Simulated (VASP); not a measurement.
# BAs (F-43m) in VASP: single point with r2SCAN

Aim: the single point of BAs with r2SCAN.

Everything below comes from runs of VASP 6.6.1. Logs are shortened: lines on timing, memory, paths and dates and some standing lists are left out, and cuts for length are marked.

## (1) The cell of the first run

The structure is cubic, space group F-43m (No. 216). Conventional cell: a = 4.782 Å, b = 4.782 Å, c = 4.782 Å, α = 90.00°, β = 90.00°, γ = 90.00°. Within 2.7 Å of B (site symmetry -43m) lie 4 As at 2.07 Å. Within 2.7 Å of As (site symmetry -43m) lie 4 B at 2.07 Å.

## (2) Single point, r2SCAN

POSCAR

```
BAs
1.0
    0.0000000000      2.3912388409      2.3912388409
    2.3912388409      0.0000000000      2.3912388409
    2.3912388409      2.3912388409      0.0000000000
B As
1 1
Direct
    0.0000000000      0.0000000000      0.0000000000
    0.2500000000      0.2500000000      0.2500000000
```

INCAR.step1

```
SYSTEM = BAs
PREC = Accurate ; ENCUT = 550
ISMEAR = 0 ; SIGMA = 0.02
LREAL = .FALSE. ; LASPH = .TRUE.
NELM = 120 ; NBANDS = 11
GGA = PE ; ALGO = Normal
EDIFF = 1E-5 ; LWAVE = .TRUE.
LCHARG = .FALSE. ; GGA_COMPAT = .FALSE.
```

INCAR.step2

```
SYSTEM = BAs
PREC = Accurate ; ENCUT = 550
EDIFF = 1E-6 ; ISMEAR = 0
SIGMA = 0.02 ; LREAL = .FALSE.
LASPH = .TRUE. ; NELM = 120
ALGO = Normal ; ISIF = 2
LWAVE = .FALSE. ; LCHARG = .FALSE.
METAGGA = R2SCAN ; LMIXTAU = .TRUE.
NBANDS = 11 ; ISTART = 1
GGA_COMPAT = .FALSE.
```

KPOINTS

```
Automatic mesh
0
G
  10 10 10
  0 0 0
```

Potentials or basis: VASP PAW PBE potentials, release 64 (B, As).

The run is started by

```
> cat potpaw_PBE.64/B/POTCAR potpaw_PBE.64/As/POTCAR > POTCAR
> cp INCAR.step1 INCAR
> mpirun -np 1 vasp_std > vasp.out
> cp INCAR.step2 INCAR
> mpirun -np 1 vasp_std > vasp.out
```

OUTCAR:

```text
SYSTEM = BAs
   PREC = Accurate
   ENCUT = 550
   EDIFF = 1E-6
   ISMEAR = 0
   LREAL = .FALSE.
   LASPH = .TRUE.
   NELM = 120
   ISIF = 2
   METAGGA = R2SCAN
   ISTART = 1

 ion  position               nearest neighbor table
   1  0.000  0.000  0.000-   2 2.07   2 2.07   2 2.07   2 2.07
   2  0.250  0.250  0.250-   1 2.07   1 2.07   1 2.07   1 2.07

  LATTYP: Found a face centered cubic cell.
 ALAT       =     4.7824776818

  Lattice vectors:

 A1 = (   0.0000000000,   2.3912388409,   2.3912388409)
 A2 = (   2.3912388409,   0.0000000000,   2.3912388409)
 A3 = (   2.3912388409,   2.3912388409,   0.0000000000)

Analysis of symmetry for initial positions (statically):
=====================================================================
 Subroutine PRICEL returns:
 Original cell was already a primitive cell.

 Routine SETGRP: Setting up the symmetry group for a
 face centered cubic supercell.

 Subroutine GETGRP returns: Found 24 space group operations
 (whereof 24 operations were pure point group operations)
 out of a pool of 48 trial point group operations.

The static configuration has the point symmetry T_d .

Analysis of symmetry for dynamics (positions and initial velocities):
=====================================================================
 Subroutine PRICEL returns:
 Original cell was already a primitive cell.

 Routine SETGRP: Setting up the symmetry group for a
 face centered cubic supercell.

 Subroutine GETGRP returns: Found 24 space group operations
 (whereof 24 operations were pure point group operations)
 out of a pool of 48 trial point group operations.

The dynamic configuration has the point symmetry T_d .

 Subroutine INISYM returns: Found 24 space group operations
 (whereof 24 operations are pure point group operations),
 and found     1 'primitive' translations

----------------------------------------------------------------------------------------

                                     Primitive cell

  volume of cell :      27.3463

  direct lattice vectors                    reciprocal lattice vectors
     0.000000000  2.391238841  2.391238841    -0.209096637  0.209096637  0.209096637
     2.391238841  0.000000000  2.391238841     0.209096637 -0.209096637  0.209096637
     2.391238841  2.391238841  0.000000000     0.209096637  0.209096637 -0.209096637

  length of vectors
     3.381722400  3.381722400  3.381722400     0.362165999  0.362165999  0.362165999

[... 87 lines left out ...]
   ISYM   =      2    0-nonsym 1-usesym 2-fastsym
   POTIM  = 0.5000    time-step for ionic-motion
   TEBEG  =    0.0;   TEEND  =   0.0 temperature during run
   PSTRESS=    0.0 pullay stress
   NELECT =       8.0000    total number of electrons
   NUPDOWN=      -1.0000    fix difference up-down
   EMIN   =  10.00;   EMAX   =-10.00  energy-range for DOS
   EFERMI =   0.00;   METHOD = LEGACY
   ISMEAR =     0;   SIGMA  =   0.02  broadening in eV -4-tet -1-fermi 0-gaus
   EFERMI_NEDOS =   21; number of points for ismear=-14 and -15
   IALGO  =     38    algorithm
   IMIX   =      4    mixing-type and parameters
     AMIX     =   0.40;   BMIX     =  1.00
     AMIX_MAG =   1.60;   BMIX_MAG =  1.00
  volume/ion in A,a.u.               =      13.67        92.27
  Fermi-wavevector in a.u.,A,eV,Ry     =   1.086772  2.053702 16.069486  1.181074
  Thomas-Fermi vector in A             =   2.222917
   LORBIT       =      0    0 simple, 1 ext, 2 COOP (PROOUT), +10 PAW based schemes
   METAGGA = R2SCAN    functional components
   LHFCALC =     F    Hartree Fock is set to
   AEXX    =    0.0000 exact exchange contribution
   IVDW    =     0    specifies the selected vdW correction
   LEPSILON=     F    determine dielectric tensor
   LRPA    =     F    only Hartree local field effects (RPA)
 non-spin polarized calculation
 Gauss-broadening in eV      SIGMA  =   0.02
  energy-cutoff  :      550.00
  volume of cell :       27.35
 maximum number of plane-waves:       821
 NGX is ok and might be reduce to    28

 number of electron       8.0000000 magnetization

 Free energy of the ion-electron system (eV)
  ---------------------------------------------------
  ext. energy  EPLUGINS =         0.00000000
  ---------------------------------------------------
  free energy    TOTEN  =       -22.25665023 eV

  energy without entropy =      -22.25665023  energy(sigma->0) =      -22.25665023

 E-fermi :   6.0940     XC(G=0): -11.1177

 val. band max:        5.9850812376   @ k =   0.0000   0.0000   0.0000
 cond. band min:       7.3591496689   @ k =   0.4000   0.4000   0.0000
 fundamental gap:      1.3740684313
 Fermi energy:         6.0939783281

 k-point     1 :       0.0000    0.0000    0.0000
  band No.  band energies     occupation
      1     -10.1403      2.00000
      2       5.9851      2.00000
      3       5.9851      2.00000
      4       5.9851      2.00000
      5       9.4266      0.00000
      6       9.4266      0.00000
      7       9.4266      0.00000
      8      11.0916      0.00000
      9      16.3452      0.00000
     10      19.4123      0.00000
     11      19.4123      0.00000
[... 309 lines left out ...]
 k-point    24 :       0.4000    0.3000    0.0000
  band No.  band energies     occupation
      1      -7.3622      2.00000
      2      -0.8352      2.00000
      3       1.8158      2.00000
      4       2.3130      2.00000
      5       7.8933      0.00000
      6       9.6941      0.00000
      7      15.3759      0.00000
      8      15.6073      0.00000
      9      18.9081      0.00000
     10      22.5464      0.00000
     11      22.7146      0.00000

 [... further k-points ...]

------------------------ aborting loop because EDIFF is reached ----------------------------------------

  FORCE on cell =-STRESS in cart. coord.  units (eV):
  Direction    XX          YY          ZZ          XY          YZ          ZX
  --------------------------------------------------------------------------------------
  -------------------------------------------------------------------------------------
  Total        0.0622331      0.0622331      0.0622331      0.0000000      0.0000000      0.0000000
  in kB        3.6461384      3.6461384      3.6461384      0.0000000      0.0000000      0.0000000
  external PRESSURE =       3.6461384 kB  Pullay stress =       0.0000000 kB

 VOLUME and BASIS-vectors are now :
 -----------------------------------------------------------------------------
  energy-cutoff  :      550.00
  volume of cell :       27.35
      direct lattice vectors                 reciprocal lattice vectors
     0.000000000  2.391238841  2.391238841    -0.209096637  0.209096637  0.209096637
     2.391238841  0.000000000  2.391238841     0.209096637 -0.209096637  0.209096637
     2.391238841  2.391238841  0.000000000     0.209096637  0.209096637 -0.209096637

 POSITION                                       TOTAL-FORCE (eV/Angst)
 -----------------------------------------------------------------------------------
      0.00000      0.00000      0.00000        -0.000000     -0.000000     -0.000000
      1.19562      1.19562      1.19562         0.000000      0.000000      0.000000
 -----------------------------------------------------------------------------------
    total drift:                               -0.000000     -0.000000     -0.000000

  FREE ENERGIE OF THE ION-ELECTRON SYSTEM (eV)
  ---------------------------------------------------
  free  energy   TOTEN  =       -22.2566502281 eV

  energy  without entropy=      -22.2566502281  energy(sigma->0) =      -22.25665023
```

It took 82 s on 1 thread of Intel Xeon 8481C, shared host; peak memory 0.17 GiB.

Results:

```yaml
Free_energy: -22.2567 eV
Pressure: 0.4 GPa
Band_gap_on_the_k_mesh: 1.37 eV (least direct gap 3.44 eV)
```

Caveat: the PAW data sets were made with another functional, which shifts forces and pressure a little. A k mesh can miss the band edges.
